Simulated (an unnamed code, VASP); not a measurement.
# CsIr2: VASP beside the unnamed code

```
Cs Ir
1.0
    -1.73412    1.73412    6.48913
     1.73412   -1.73412    6.48913
     1.73412    1.73412   -6.48913
Cs Ir
1 2
Direct
  0.00000 0.00000 0.00000
  0.72501 0.72501 0.00000
  0.27499 0.27499 0.00000
```

Alike in both runs: functional PBE; k mesh 18 × 18 × 18; occupations gaussian, width 0.1 eV; no spin polarisation.

The unnamed code relaxed the structure, and its values are those at the end. VASP's run is a single point on that final structure, the one shown.

```csv
,VASP,unnamed code
version,VASP 6.6.1,unnamed code
potentials or method,"VASP PAW PBE potentials, release 64 (Cs_sv, Ir)","scalar-relativistic, plane waves, PAW"
plane-wave cutoff (eV),520,420
valence electrons in the cell,27,43
```

```tsv
	VASP	unnamed code	unnamed code less VASP
gap on the k mesh at the Fermi level (eV)	none	none	-
pressure (GPa)	0.2	0.0	-0.20
rms of the force components (eV/Å)	0.021	0.001	-0.0200
```

A gap of «none» marks a metal or a gap that the smearing closes. VASP's potentials hold 27 valence electrons a cell and the unnamed code's 43, so a difference there can come from the potentials and not from the codes.

Spin-orbit coupling is off throughout.

Run times:

|  | VASP | unnamed code |
| --- | --- | --- |
| wall time | not given | 7.0 min |
| run on | 1 core | 1 thread |
| processor | Intel Xeon 6975P-C (Granite Rapids) | Arm Neoverse V2 |
| launch command | `mpirun -np 1 vasp_std > vasp.out` | `dft run input.yaml --threads 1 --pin off --max-ram 2560MiB --backend cpu --events-out ev --progress --plain --runs-dir out` |

Each time is that of a single run on a shared host, so it is rough. The unnamed code's time covers its whole relaxation, of 9 steps. The unnamed code was a development build.
